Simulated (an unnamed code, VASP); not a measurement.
## Two plane-wave programs on Br

INCAR

```
PREC = Accurate
ENCUT = 600
EDIFF = 1E-7
ISMEAR = 0
SIGMA = 0.02
LREAL = F
LASPH = T
NELM = 100
ALGO = Normal
ISIF = 3
LWAVE = F
LCHARG = F
GGA = PE
IVDW = 12
IBRION = 2
NSW = 80
EDIFFG = -0.01
```

The input KPOINTS:

```
regular mesh
0
Gamma
  8 8 4
```

File POSCAR:

```
Br
1.0
    3.3270855171     -2.0308343777      0.0000000000
    3.3270855171      2.0308343777      0.0000000000
    0.0000000000      0.0000000000      8.7478945108
Br
4
Direct
    0.8289227812      0.1710772188      0.1224043963
    0.6710772188      0.3289227812      0.6224043963
    0.1710772188      0.8289227812      0.8775956037
    0.3289227812      0.6710772188      0.3775956037
```

Input for the unnamed code:

```yaml
crystal:
  lattice:
    - [3.3270855171, -2.0308343777, 0.0]
    - [3.3270855171, 2.0308343777, 0.0]
    - [0.0, 0.0, 8.7478945108]
  atoms:
    - { symbol: Br, position: [0.8289227812, 0.1710772188, 0.1224043963] }
    - { symbol: Br, position: [0.6710772188, 0.3289227812, 0.6224043963] }
    - { symbol: Br, position: [0.1710772188, 0.8289227812, 0.8775956037] }
    - { symbol: Br, position: [0.3289227812, 0.6710772188, 0.3775956037] }
basis:
  ecutwfc: 420
kpoints:
  mp_grid: { grid: [8, 8, 4] }
hamiltonian:
  xc: pbe
  dispersion: d3bj
scf:
  occupations: { method: gaussian, width: 0.02 }
output:
  forces: true
  stress: true
  eigenvalues: true
relax:
  adjacent_minimum: "off"
  f_tol: 0.01
  max_steps: 60
  cell: { stress_tol: 0.1 }
```

Alike in both runs: task relaxation of cell and atoms; functional PBE; dispersion D3(BJ); k mesh 8 × 8 × 4; occupations gaussian, width 0.02 eV; no spin polarisation.

|  | VASP | unnamed code |
| --- | --- | --- |
| version | VASP 6.6.1 | unnamed code |
| potentials or method | VASP PAW PBE potentials, release 64 (Br) | scalar-relativistic, plane waves, PAW |
| plane-wave cutoff (eV) | 600 | 420 |
| valence electrons in the cell | 28 | 28 |

The unnamed code gave:

| Quantity | Value |
| --- | --- |
| gap on the k mesh at the Fermi level, each at its own relaxed structure (eV) | 1.32 |
| relaxed volume (Å³/atom) | 31.06 |
| relaxed length of the cell vector where the two differ most in proportion (Å) | 8.584 |

Q: What did VASP give for the same quantities?

A: gap on the k mesh at the Fermi level, each at its own relaxed structure (eV): 1.33; relaxed volume (Å³/atom): 31.09; relaxed length of the cell vector where the two differ most in proportion (Å): 8.577.

Time and hardware:

- unnamed code: 72 s of wall time on 1 thread of an Intel Xeon Platinum 8259CL (Skylake/Cascade Lake), started by `dft run input.yaml --threads 1 --pin off --max-ram 2560MiB --backend cpu --events-out ev --progress --plain --runs-dir out`.

Each time is that of a single run on a shared host, so it is rough. The unnamed code's time covers its whole relaxation, of 8 steps. The unnamed code was a development build. These times show the scale of the cost.
